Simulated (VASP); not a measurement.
Input of a VASP 6.6.1 run:

POSCAR

```
As
1.0
    2.6130526884      0.0000000000      0.0000000000
    0.0000000000      2.6130526884      0.0000000000
    0.0000000000      0.0000000000      2.6130526884
As
1
Direct
    0.0000000000      0.0000000000      0.0000000000
```

The input INCAR.step1:

```
SYSTEM = As
PREC = Accurate
ENCUT = 550
ISMEAR = 0
SIGMA = 0.1
LREAL = .FALSE.
LASPH = .TRUE.
NELM = 120
NBANDS = 8
GGA = PE
ALGO = Normal
EDIFF = 1E-5
LWAVE = .TRUE.
LCHARG = .FALSE.
GGA_COMPAT = .FALSE.
```

File INCAR.step2:

```
SYSTEM = As
PREC = Accurate
ENCUT = 550
EDIFF = 1E-6
ISMEAR = 0
SIGMA = 0.1
LREAL = .FALSE.
LASPH = .TRUE.
NELM = 120
ALGO = Normal
ISIF = 2
LWAVE = .FALSE.
LCHARG = .FALSE.
METAGGA = R2SCAN
LMIXTAU = .TRUE.
NBANDS = 8
ISTART = 1
GGA_COMPAT = .FALSE.
```

The input KPOINTS:

```
Automatic mesh
0
G
  8 8 8
  0 0 0
```

Potentials or basis: VASP PAW PBE potentials, release 64 (As).

Run with:

```sh
$ cat potpaw_PBE.64/As/POTCAR > POTCAR
$ cp INCAR.step1 INCAR
$ mpirun -np 1 vasp_std > vasp.out
$ cp INCAR.step2 INCAR
$ mpirun -np 1 vasp_std > vasp.out
```

Task: Predict the band gap on the k mesh.

Result: Zero (an odd number of electrons rules out a gap without spin polarisation).

Task: Predict the pressure.

Result: 11.7 GPa.

Caveat: the cell stands under pressure; the PAW data sets were made with another functional, which shifts forces and pressure a little; an odd number of electrons without spin polarisation forces a metal; a magnetic or distorted state may lie lower.

Time and hardware: the r2SCAN single point behind this took 24 s (wall time) on one MPI rank of Intel Xeon 8481C. The host was shared with other jobs, which can slow a run.
